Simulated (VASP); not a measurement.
# TiNi (Pm-3m) in VASP: single point with PBEsol

Aim: the single point of TiNi with PBEsol.

All numbers are computed with VASP 6.6.1; they aren't measurements. Logs are shortened: lines on timing, memory, paths and dates and some standing lists are left out, and cuts for length are marked.

## 1. The cell of the first run

It takes space group Pm-3m (No. 221, cubic). Conventional cell: a = 2.988 Å, b = 2.988 Å, c = 2.988 Å, α = 90.00°, β = 90.00°, γ = 90.00°. Ti (site symmetry m-3m) has 8 Ni at 2.59 Å and 6 Ti at 2.99 Å within 3.4 Å. Ni (site symmetry m-3m) has 8 Ti at 2.59 Å and 6 Ni at 2.99 Å within 3.4 Å.

## 2. Single point, PBEsol, collinear spin, ferromagnetic start

INCAR

```
ALGO = Normal ; EDIFF = 1E-6
ENCUT = 600 ; GGA = PS
GGA_COMPAT = False ; ISIF = 2
ISMEAR = 1 ; ISPIN = 2
LASPH = True ; LCHARG = False
LMAXMIX = 4 ; LORBIT = 11
LREAL = False ; LWAVE = False
MAGMOM = 0 1 ; NBANDS = 22
NELM = 200 ; PREC = Accurate
SIGMA = 0.1
```

KPOINTS

```
k-points
0
Gamma
  9 9 9
```

POSCAR

```
TiNi
1.0
    2.9880660000      0.0000000000      0.0000000000
    0.0000000000      2.9880660000      0.0000000000
    0.0000000000      0.0000000000      2.9880660000
Ti Ni
1 1
Direct
    0.5000000000      0.5000000000      0.5000000000
    0.0000000000      0.0000000000      0.0000000000
```

Potentials or basis: VASP PAW PBE potentials, release 64 (Ti_sv, Ni).

Run with:

```bash
> cat potpaw_PBE.64/Ti_sv/POTCAR potpaw_PBE.64/Ni/POTCAR > POTCAR
> mpirun -np 1 vasp_std > vasp.out
```

OUTCAR:

```text
EDIFF = 1E-6
   ENCUT = 600
   GGA = PS
   ISIF = 2
   ISMEAR = 1
   ISPIN = 2
   LASPH = True
   LORBIT = 11
   LREAL = False
   NELM = 200
   PREC = Accurate

 ion  position               nearest neighbor table
   1  0.500  0.500  0.500-   2 2.59   2 2.59   2 2.59   2 2.59   2 2.59   2 2.59   2 2.59   2 2.59

   2  0.000  0.000  0.000-   1 2.59   1 2.59   1 2.59   1 2.59   1 2.59   1 2.59   1 2.59   1 2.59

  LATTYP: Found a simple cubic cell.
 ALAT       =     2.9880660000

  Lattice vectors:

 A1 = (   2.9880660000,   0.0000000000,   0.0000000000)
 A2 = (   0.0000000000,   2.9880660000,   0.0000000000)
 A3 = (   0.0000000000,   0.0000000000,   2.9880660000)

Analysis of symmetry for initial positions (statically):
=====================================================================
 Subroutine PRICEL returns:
 Original cell was already a primitive cell.

 Routine SETGRP: Setting up the symmetry group for a
 simple cubic supercell.

 Subroutine GETGRP returns: Found 48 space group operations
 (whereof 48 operations were pure point group operations)
 out of a pool of 48 trial point group operations.

The static configuration has the point symmetry O_h .

Analysis of symmetry for dynamics (positions and initial velocities):
=====================================================================
 Subroutine PRICEL returns:
 Original cell was already a primitive cell.

 Routine SETGRP: Setting up the symmetry group for a
 simple cubic supercell.

 Subroutine GETGRP returns: Found 48 space group operations
 (whereof 48 operations were pure point group operations)
 out of a pool of 48 trial point group operations.

The dynamic configuration has the point symmetry O_h .

Analysis of structural, dynamic, and magnetic symmetry:
=====================================================================
 Subroutine PRICEL returns:
 Original cell was already a primitive cell.

 Routine SETGRP: Setting up the symmetry group for a
 simple cubic supercell.

 Subroutine GETGRP returns: Found 48 space group operations
 (whereof 48 operations were pure point group operations)
 out of a pool of 48 trial point group operations.

The overall configuration has the point symmetry O_h .

 Subroutine INISYM returns: Found 48 space group operations
 (whereof 48 operations are pure point group operations),
 and found     1 'primitive' translations

[... 115 lines left out ...]
  volume/ion in A,a.u.               =      13.34        90.02
  Fermi-wavevector in a.u.,A,eV,Ry     =   1.535178  2.901067 32.065843  2.356773
  Thomas-Fermi vector in A             =   2.642003
   LORBIT       =     11    0 simple, 1 ext, 2 COOP (PROOUT), +10 PAW based schemes
   GGA     = PS    functional components
   LHFCALC =     F    Hartree Fock is set to
   AEXX    =    0.0000 exact exchange contribution
   IVDW    =     0    specifies the selected vdW correction
   LEPSILON=     F    determine dielectric tensor
   LRPA    =     F    only Hartree local field effects (RPA)
 spin polarized calculation
 Methfessel and Paxton  Order N= 1 SIGMA  =   0.10
  energy-cutoff  :      600.00
  volume of cell :       26.68
 maximum number of plane-waves:       905
 NGX is ok and might be reduce to    24

 number of electron      21.9999986 magnetization       0.0941600

 Free energy of the ion-electron system (eV)
  ---------------------------------------------------
  ext. energy  EPLUGINS =         0.00000000
  ---------------------------------------------------
  free energy    TOTEN  =       -15.18702976 eV

  energy without entropy =      -15.18452519  energy(sigma->0) =      -15.18619491

 E-fermi :   9.4930     XC(G=0): -12.6630

 val. band max:        9.4799721256   @ k =   0.4444   0.4444   0.1111
 cond. band min:       9.4947600857   @ k =   0.3333   0.1111   0.1111
 fundamental gap:      0.0147879601
 Fermi energy:         9.4929676360

 spin component 1

 k-point     1 :       0.0000    0.0000    0.0000
  band No.  band energies     occupation
      1     -47.4662      1.00000
      2     -23.6614      1.00000
      3     -23.6614      1.00000
      4     -23.6614      1.00000
      5       1.6231      1.00000
      6       5.5460      1.00000
[... 589 lines left out ...]
     21      25.9770      0.00000
     22      29.1624      0.00000

 [... further k-points ...]

 spin component 2

 k-point     1 :       0.0000    0.0000    0.0000
  band No.  band energies     occupation
      1     -47.4291      1.00000
      2     -23.6242      1.00000
      3     -23.6242      1.00000
      4     -23.6242      1.00000
      5       1.6485      1.00000
      6       5.5902      1.00000
[... 589 lines left out ...]
     21      26.0054      0.00000
     22      29.1932      0.00000

 [... further k-points ...]

------------------------ aborting loop because EDIFF is reached ----------------------------------------

  FORCE on cell =-STRESS in cart. coord.  units (eV):
  Direction    XX          YY          ZZ          XY          YZ          ZX
  --------------------------------------------------------------------------------------
  -------------------------------------------------------------------------------------
  Total       -0.5860416     -0.5860416     -0.5860416     -0.0000000     -0.0000000     -0.0000000
  in kB      -35.1939869    -35.1939869    -35.1939869     -0.0000000     -0.0000000     -0.0000000
  external PRESSURE =     -35.1939869 kB  Pullay stress =       0.0000000 kB

 VOLUME and BASIS-vectors are now :
 -----------------------------------------------------------------------------
  energy-cutoff  :      600.00
  volume of cell :       26.68
      direct lattice vectors                 reciprocal lattice vectors
     2.988066000  0.000000000  0.000000000     0.334664629  0.000000000  0.000000000
     0.000000000  2.988066000  0.000000000     0.000000000  0.334664629  0.000000000
     0.000000000  0.000000000  2.988066000     0.000000000  0.000000000  0.334664629

 POSITION                                       TOTAL-FORCE (eV/Angst)
 -----------------------------------------------------------------------------------
      1.49403      1.49403      1.49403         0.000000      0.000000      0.000000
      0.00000      0.00000      0.00000         0.000000      0.000000      0.000000
 -----------------------------------------------------------------------------------
    total drift:                                0.000000      0.000000     -0.000000

  FREE ENERGIE OF THE ION-ELECTRON SYSTEM (eV)
  ---------------------------------------------------
  free  energy   TOTEN  =       -15.1870297635 eV

  energy  without entropy=      -15.1845251925  energy(sigma->0) =      -15.18619491

 total charge

# of ion       s       p       d       tot
------------------------------------------
    1        2.241   6.165   1.860  10.266
    2        0.583   0.483   8.319   9.385
--------------------------------------------------
tot          2.824   6.648  10.179  19.651

 magnetization (x)

# of ion       s       p       d       tot
------------------------------------------
    1        0.001   0.002   0.037   0.040
    2        0.002   0.005   0.033   0.040
--------------------------------------------------
tot          0.003   0.007   0.070   0.081
```

OSZICAR:

```text
N       E                     dE             d eps       ncg     rms          rms(c)
DAV:   1     0.189865490688E+03    0.18987E+03   -0.11108E+04  3184   0.141E+03
DAV:   2    -0.743301582499E+00   -0.19061E+03   -0.18182E+03  3104   0.340E+02
DAV:   3    -0.172081950665E+02   -0.16465E+02   -0.15992E+02  4688   0.942E+01
DAV:   4    -0.177648392771E+02   -0.55664E+00   -0.55555E+00  3330   0.152E+01
DAV:   5    -0.177813381972E+02   -0.16499E-01   -0.16495E-01  3776   0.240E+00    0.145E+01
DAV:   6    -0.162940414794E+02    0.14873E+01   -0.11627E+01  3522   0.505E+01    0.102E+01
DAV:   7    -0.164298352331E+02   -0.13579E+00   -0.12371E+01  3738   0.394E+01    0.155E+01
DAV:   8    -0.152061216406E+02    0.12237E+01   -0.79990E+00  3556   0.251E+01    0.183E+00
DAV:   9    -0.151898873811E+02    0.16234E-01   -0.24803E-01  4490   0.511E+00    0.133E+00
DAV:  10    -0.151880663150E+02    0.18211E-02   -0.28925E-02  3558   0.174E+00    0.608E-01
DAV:  11    -0.151874250320E+02    0.64128E-03   -0.24174E-03  4136   0.491E-01    0.290E-01
DAV:  12    -0.151871141286E+02    0.31090E-03   -0.87805E-04  3910   0.276E-01    0.127E-01
DAV:  13    -0.151870304364E+02    0.83692E-04   -0.35825E-04  4176   0.165E-01    0.282E-02
DAV:  14    -0.151870293832E+02    0.10531E-05   -0.23201E-05  3666   0.406E-02    0.153E-02
DAV:  15    -0.151870297635E+02   -0.38023E-06   -0.22402E-06  3094   0.157E-02
   1 F= -.15187030E+02 E0= -.15186195E+02  d E =-.250457E-02  mag=     0.0925
```

stdout:

```text
POSCAR found type information on POSCAR TiNi
 POSCAR found :  2 types and       2 ions
 scaLAPACK will be used
 -----------------------------------------------------------------------------
|                                                                             |
|                                                                             |
|     You enforced a specific xc type in the INCAR file but a different       |
|     I HOPE YOU KNOW WHAT YOU ARE DOING!                                     |
|                                                                             |
 -----------------------------------------------------------------------------

 LDA part: xc-table for (Slater+PW92), standard interpolation
 POSCAR, INCAR and KPOINTS ok, starting setup
 FFT: planning ... GRIDC
 FFT: planning ... GRID_SOFT
 FFT: planning ... GRID
 WAVECAR not read
 entering main loop
```

It took 59 s on 1 thread of Intel Xeon (Emerald Rapids), shared host; peak memory 0.17 GiB.

What came out:

| Quantity | Value |
| --- | --- |
| Free energy | -15.1870 eV |
| Pressure | -3.5 GPa |
| Net moment | 0.09 μB per cell |
| Site moments | Ti +0.04; Ni +0.04 μB |
| Valence electrons inside the program's atomic spheres | Ti 10.27; Ni 9.38 |

Levels at points of the mesh, in eV from the Fermi level:
Spin up:
| k point | band 7 | band 8 | band 9 | band 10 | band 11 | band 12 | band 13 | band 14 | band 15 | band 16 |
| --- | --- | --- | --- | --- | --- | --- | --- | --- | --- | --- |
| (0.00, 0.00, 0.00) | -3.95 | -2.04 | -2.04 | -2.04 | 0.41 | 0.41 | 2.58 | 2.58 | 2.58 | 8.64 |
Spin down:
| k point | band 7 | band 8 | band 9 | band 10 | band 11 | band 12 | band 13 | band 14 | band 15 | band 16 |
| --- | --- | --- | --- | --- | --- | --- | --- | --- | --- | --- |
| (0.00, 0.00, 0.00) | -3.90 | -2.01 | -2.01 | -2.01 | 0.45 | 0.45 | 2.62 | 2.62 | 2.62 | 8.66 |

Caveat: the cell stands under tension; the moments typed at the start vanished in this run; the PAW data sets were made with another functional, which shifts forces and pressure a little.
